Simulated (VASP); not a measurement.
The system is Ta2Se.

```
Ta Se
1.0
     3.37500    0.00000    0.00000
     0.00000    3.37500    0.00000
     0.00000    0.00000    9.83200
Ta Se
4 2
Direct
  0.50000 0.00000 0.75530
  0.00000 0.50000 0.24470
  0.50000 0.00000 0.07760
  0.00000 0.50000 0.92240
  0.50000 0.00000 0.36650
  0.00000 0.50000 0.63350
```

- Program: VASP 6.6.1
- Task: relaxation of cell and atoms
- Functional: PBEsol
- Dispersion: D3(BJ)
- Potentials or basis: VASP PAW PBE potentials, release 64 (Ta_pv, Se)
- Cutoff: 600 eV
- k mesh: 10 × 10 × 4
- Occupations: gaussian, width 0.1 eV
- Spin: no spin polarisation

At the start: pressure -7.8 GPa; volume 18.67 Å³/atom.

Where does the relaxation end?

Over 26 steps the energy falls by 32.5 meV/atom and the volume is 17.25 Å³/atom (-7.6 %); space group P4/nmm (No. 129, to 0.1 Å) before and after.

Step by step:
| step | energy change (eV) | largest force (eV/Å) | pressure (GPa) | volume (Å³) |
| --- | --- | --- | --- | --- |
| 1 | 0.0000 | 0.1799 | -7.79 | 111.99 |
| 2 | 0.4444 | 1.5429 | 20.93 | 97.92 |
| 3 | -0.1228 | 0.3506 | -0.30 | 107.32 |
| 4 | -0.1229 | 0.3647 | -0.06 | 107.18 |
| 5 | -0.1356 | 0.2397 | -0.08 | 106.81 |
| 6 | -0.1403 | 0.3587 | -0.05 | 106.38 |
| 7 | -0.1497 | 0.2867 | -0.12 | 106.10 |
| 8 | -0.1693 | 0.3625 | -0.28 | 105.26 |
| 9 | -0.1649 | 0.5522 | -0.22 | 103.56 |
| 10 | -0.1749 | 0.4407 | -0.29 | 104.55 |
| 11 | -0.1868 | 0.2917 | 0.12 | 104.00 |
| 12 | -0.1931 | 0.0857 | 0.77 | 103.23 |
| 13 | -0.1940 | 0.0458 | -0.66 | 103.84 |
| 14 | -0.1946 | 0.0342 | -0.10 | 103.60 |
| 15 | -0.1948 | 0.0092 | -0.04 | 103.56 |
| 16 | -0.1949 | 0.0046 | -0.01 | 103.53 |
| 17 | -0.1949 | 0.0055 | -0.02 | 103.53 |
| 18 | -0.1949 | 0.0069 | -0.01 | 103.53 |
| 19 | -0.1949 | 0.0061 | 0.00 | 103.52 |
| 20 | -0.1949 | 0.0065 | 0.02 | 103.50 |
| 21 | -0.1949 | 0.0068 | 0.02 | 103.50 |
| 22 | -0.1949 | 0.0079 | -0.01 | 103.51 |
| 23 | -0.1949 | 0.0023 | -0.02 | 103.50 |
| 24 | -0.1949 | 0.0041 | -0.01 | 103.50 |
| 25 | -0.1949 | 0.0022 | 0.00 | 103.50 |
| 26 | -0.1949 | 0.0016 | 0.00 | 103.50 |

Final structure:
```
Ta Se
1.0
     3.33097    0.00000    0.00000
     0.00000    3.33097    0.00000
     0.00000    0.00000    9.32840
Ta Se
4 2
Cartesian
  1.6655 0.0000 6.9390
  0.0000 1.6655 2.3894
  1.6655 0.0000 0.7493
  0.0000 1.6655 8.5791
  1.6655 0.0000 3.5531
  0.0000 1.6655 5.7753
```

Caveat: the PAW data sets were made with another functional, which shifts forces and pressure a little.

The PBEsol+D3(BJ) cell relaxation behind this (6 atoms in its input) took 51 min of wall time on one MPI rank of AMD EPYC 7R43 (Zen 3). Command: `mpirun -np 1 vasp_std > vasp.out`. The host was shared, so the time is rough.
